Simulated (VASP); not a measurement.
Here is a VASP 6.6.1 calculation.

File POSCAR:

```
GaAs
1.0
    0.0000000000      2.8326717735      2.8326717735
    2.8326717735      0.0000000000      2.8326717735
    2.8326717735      2.8326717735      0.0000000000
Ga As
1 1
Direct
    0.0000000000      0.0000000000      0.0000000000
    0.2500000000      0.2500000000      0.2500000000
```

INCAR.step1

```
SYSTEM = GaAs
PREC     = Accurate       ! precision mode
ENCUT    = 550            ! plane-wave cutoff, eV
ISMEAR   = 0              ! smearing method
SIGMA    = 0.02           ! smearing width, eV
LREAL    = .FALSE.        ! projectors in reciprocal space
LASPH    = .TRUE.         ! aspherical terms in the spheres
NELM     = 120            ! most SCF steps
NBANDS   = 16             ! bands
GGA      = PE             ! functional
ALGO     = Normal         ! electronic algorithm
EDIFF    = 1E-5           ! SCF threshold, eV
LWAVE    = .TRUE.         ! write WAVECAR
LCHARG   = .FALSE.        ! write CHGCAR
GGA_COMPAT= .FALSE.
```

INCAR.step2

```
SYSTEM = GaAs
PREC     = Accurate       ! precision mode
ENCUT    = 550            ! plane-wave cutoff, eV
EDIFF    = 1E-6           ! SCF threshold, eV
ISMEAR   = 0              ! smearing method
SIGMA    = 0.02           ! smearing width, eV
LREAL    = .FALSE.        ! projectors in reciprocal space
LASPH    = .TRUE.         ! aspherical terms in the spheres
NELM     = 120            ! most SCF steps
ALGO     = Normal         ! electronic algorithm
ISIF     = 2              ! what is computed and relaxed
LWAVE    = .FALSE.        ! write WAVECAR
LCHARG   = .FALSE.        ! write CHGCAR
METAGGA  = R2SCAN         ! meta-GGA
LMIXTAU  = .TRUE.       
NBANDS   = 16             ! bands
ISTART   = 1            
GGA_COMPAT= .FALSE.
```

Contents of KPOINTS:

```
regular mesh
0
G
  8 8 8
  0 0 0
```

Potentials or basis: VASP PAW PBE potentials, release 64 (Ga_d, As).

The run is started by

```sh
$ cat potpaw_PBE.64/Ga_d/POTCAR potpaw_PBE.64/As/POTCAR > POTCAR
$ cp INCAR.step1 INCAR
$ mpirun -np 1 vasp_std > vasp.out
$ cp INCAR.step2 INCAR
$ mpirun -np 1 vasp_std > vasp.out
```

Q: Estimate the pressure.

A: 0.2 GPa.

Q: What does it give for the band gap on the k mesh?

A: 0.95 eV.

Caveat: the PAW data sets were made with another functional, which shifts forces and pressure a little. A k mesh can miss the band edges.

The r2SCAN single point behind this (2 atoms in its input) needed 88 s (wall time) on one MPI rank of Intel Xeon 8481C. The host was shared with other jobs, which can slow a run.
